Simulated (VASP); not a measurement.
Runs of VASP 6.6.1 on Ta2C. The structure is that of space group P-3m1 (No. 164), or close to it. The cells are those of the table. 

```csv
cell,k mesh,gap on the mesh (eV),pressure (GPa),largest force (eV/Å)
"a = 3.127, b = 3.062, c = 4.984 Å, angles 90.4, 89.1, 119.7°, 3 atoms",1 × 1 × 1,0.18,(a),10.07
"a = 3.106, b = 3.106, c = 4.946 Å, angles 90.0, 90.0, 120.0°, 3 atoms",15 × 15 × 8,none,(b),0.09
"a = 3.127, b = 3.062, c = 4.984 Å, angles 90.4, 89.1, 119.7°, 3 atoms",4 × 4 × 2,none,-5.3,(d)
"a = 3.127, b = 3.062, c = 4.984 Å, angles 90.4, 89.1, 119.7°, 3 atoms",4 × 4 × 4,none,-5.5,1.23
"a = 3.127, b = 3.062, c = 4.984 Å, angles 90.4, 89.1, 119.7°, 3 atoms",2 × 2 × 2,none,-0.9,(c)
```

Alike in all rows: task single point; level PBEsol; potentials or basis VASP PAW PBE potentials, release 64 (Ta_pv, C); no spin polarisation; cutoff (eV) 520; smearing gaussian 0.1 eV.

Question: Fill in the values left out.

Answer: (a) 42.3; (b) -2.6; (c) 3.01; (d) 1.12.

Caveats: some runs use coarse meshes; the PAW data sets were made with another functional, which shifts forces and pressure a little; spin-orbit coupling is left out, which moves the levels of the heavy elements.

A k mesh can miss the band edges, and the runs leave out spin-orbit coupling on Ta.

A gap of «none» marks levels without a gap at the run's occupations.

Run times: 5 timed runs behind this (PBEsol single point; inputs of 3 atoms) needed 4.9 s to 1.8 min of wall time each (median 13 s), on one MPI rank of Intel Xeon 6455B. Launch command of the longest: `mpirun -np 1 vasp_std > vasp.out`. The hosts were shared with other jobs, which can slow a run.
